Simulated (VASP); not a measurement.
Input of a VASP 6.6.1 run:

File POSCAR:

```
P
1.0
    1.7257251800      0.9963479000      3.1296800100
   -1.7257251800      0.9963479000      3.1296800100
    0.0000000000     -1.9926957900      3.1296800100
P
2
Direct
    0.2270802500      0.2270802500      0.2270802500
    0.7729197500      0.7729197500      0.7729197500
```

Contents of INCAR.step1:

```
SYSTEM = P
ALGO = Normal ; EDIFF = 1E-4
ENCUT = 600 ; GGA = PE
ISMEAR = 0 ; LASPH = .True.
LCHARG = .False. ; LREAL = .False.
LWAVE = .True. ; NELM = 80
PREC = Accurate ; SIGMA = 0.05
```

INCAR.step2

```
SYSTEM = P
ALGO = Normal ; EDIFF = 1E-7
EDIFFG = -0.03 ; ENCUT = 600
IBRION = 2 ; ISIF = 3
ISMEAR = 0 ; ISTART = 1
LASPH = .True. ; LCHARG = .False.
LMIXTAU = .True. ; LREAL = .False.
LWAVE = .False. ; METAGGA = R2SCAN
NELM = 80 ; NSW = 80
PREC = Accurate ; SIGMA = 0.05
```

Contents of KPOINTS:

```
k-points
0
Gamma
  16 16 16
  0 0 0
```

Potentials or basis: VASP PAW PBE potentials, release 64 (P).

The run is started by

```sh
$ cat potpaw_PBE.64/P/POTCAR > POTCAR
$ cp INCAR.step1 INCAR
$ mpirun -np 1 vasp_std > vasp.out
$ cp INCAR.step2 INCAR
$ mpirun -np 1 vasp_std > vasp.out
```

Task: Estimate the relaxed volume.

Result: 16.18 Å³/atom.

Task: Estimate the band gap on the k mesh.

Result: Zero (bands 5 and 6 overlap by 0.96 eV).

Task: Estimate the space group after relaxing (to 0.1 Å).

Result: R-3m (No. 166).

Task: Predict the relaxed cell.

Result: a = 3.704 Å, b = 3.704 Å, c = 3.704 Å, α = 55.70°, β = 55.70°, γ = 55.70°.

Final structure:
```cif
data_structure
_symmetry_space_group_name_H-M 'P 1'
_symmetry_Int_Tables_number 1
_cell_length_a 3.7043
_cell_length_b 3.7043
_cell_length_c 3.7043
_cell_angle_alpha 55.702
_cell_angle_beta 55.702
_cell_angle_gamma 55.702
_cell_volume 32.36
loop_
_atom_site_label
_atom_site_type_symbol
_atom_site_fract_x
_atom_site_fract_y
_atom_site_fract_z
_atom_site_occupancy
P1 P 0.22700 0.22700 0.22700 1
P2 P 0.77300 0.77300 0.77300 1
```

Caveat: the PAW data sets were made with another functional, which shifts forces and pressure a little.

Timing: the r2SCAN cell relaxation behind this (2 atoms in its input) took 38 min (wall time) on one MPI rank of virtual AMD Turin. The host was shared with other jobs, which can slow a run.
